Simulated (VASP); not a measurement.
Wanted: the native input for a VASP 6.6.1 run.

| Quantity | Value |
| --- | --- |
| Task | relaxation of cell and atoms |
| Functional | LDA |
| Potentials or basis | VASP PAW LDA potentials, release 64 (Cd, S) |
| Cutoff | 600 eV |
| k mesh | 6 × 6 × 4 |
| Occupations | gaussian, width 0.01 eV |
| Spin | no spin polarisation |
| Target pressure | 10 GPa |
| Dipole correction | no |
| Further INCAR settings | ALGO = Normal; EDIFF = 1e-06; IBRION = 2; EDIFFG = -0.002; NSW = 100; ISIF = 3 |

The structure of CdS lies in POSCAR:

```
CdS
1.0
    4.0734310710      0.0000000000      0.0000000000
   -2.0367155355      3.5276947880      0.0000000000
    0.0000000000      0.0000000000      6.6387229114
Cd S
2 2
Direct
    0.3333333333      0.6666666667     -0.0005218333
    0.6666666667      0.3333333333      0.4994781667
    0.3333333333      0.6666666667      0.3755218333
    0.6666666667      0.3333333333      0.8755218333
```

These files were run (other wordings do the same):

INCAR

```
  PREC = Accurate
  ENCUT = 600
  EDIFF = 1E-6
  ISMEAR = 0
  SIGMA = 0.01
  LREAL = F
  LASPH = T
  NELM = 80
  ALGO = Normal
  ISIF = 3
  LWAVE = F
  LCHARG = F
  IBRION = 2
  NSW = 100
  EDIFFG = -0.002
  PSTRESS = 100.0
```

KPOINTS

```
regular mesh
0
Gamma
  6 6 4
```

Potentials or basis: VASP PAW LDA potentials, release 64 (Cd, S).

Run with:

```console
$ cat potpaw_LDA.64/Cd/POTCAR potpaw_LDA.64/S/POTCAR > POTCAR
$ mpirun -np 1 vasp_std > vasp.out
```

Results of the run:

```
Relaxed volume                                             : 21.45 Å³/atom
Relaxed cell                                               : a = 3.925 Å, b = 3.925 Å, c = 6.431 Å, α = 90.00°, β = 90.00°, γ = 120.00°
Space group after relaxing (to 0.1 Å)                      : P6_3mc (No. 186)
Energy change on relaxing (the run minimises the enthalpy) : +72.3 meV/atom
Ionic steps                                                : 12
Pressure after relaxing                                    : 10.0 GPa
Band gap on the k mesh                                     : 1.28 eV
```

Caveat: the cell is relaxed towards a set pressure, so the run minimises the enthalpy, not the energy.

Wall time 2.4 min on 1 thread of Intel(R) Xeon(R) 6975P-C (Granite Rapids), on a shared host, peak memory 0.23 GiB.
